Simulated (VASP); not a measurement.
A run of VASP 6.6.1 is set up as follows.

The input INCAR:

```
SYSTEM = Ce
PREC = Accurate
ENCUT = 500
EDIFF = 1E-6
ISMEAR = -1
SIGMA = 0.01
LREAL = .False.
LASPH = .True.
NELM = 200
ALGO = Normal
ISIF = 2
LWAVE = .False.
LCHARG = .False.
ISPIN = 2
MAGMOM = 1
LORBIT = 11
LMAXMIX = 6
GGA = CA
NBANDS = 16
GGA_COMPAT = .False.
```

File KPOINTS:

```
regular mesh
0
Gamma
  12 12 12
  0 0 0
```

Contents of POSCAR:

```
Ce
1.0
    0.0000000000      2.2611878689      2.2611878689
    2.2611878689      0.0000000000      2.2611878689
    2.2611878689      2.2611878689      0.0000000000
Ce
1
Direct
    0.0000000000      0.0000000000      0.0000000000
```

Potentials or basis: VASP PAW LDA potentials, release 64 (Ce).

Run with:

```sh
$ cat potpaw_LDA.64/Ce/POTCAR > POTCAR
$ mpirun -np 1 vasp_std > vasp.out
```

Task: Estimate the band gap on the k mesh.

Result: Zero (filled and empty bands overlap).

Task: What does it give for the net moment?

Result: 0.00 μB per cell.

Task: Predict the pressure.

Result: -0.6 GPa.

Caveat: the magnetic or orbital state may not be the lowest; the moments typed at the start vanished in this run; spin-orbit coupling is left out, which moves the levels of the heavy elements; semilocal functionals describe open f shells poorly, which spoils levels, moments and volumes. The state reached can hang on the start; a lower one may exist.

Timing: the LDA single point behind this needed 62 s on one MPI rank of AMD EPYC (Zen 3). The host was shared with other jobs.
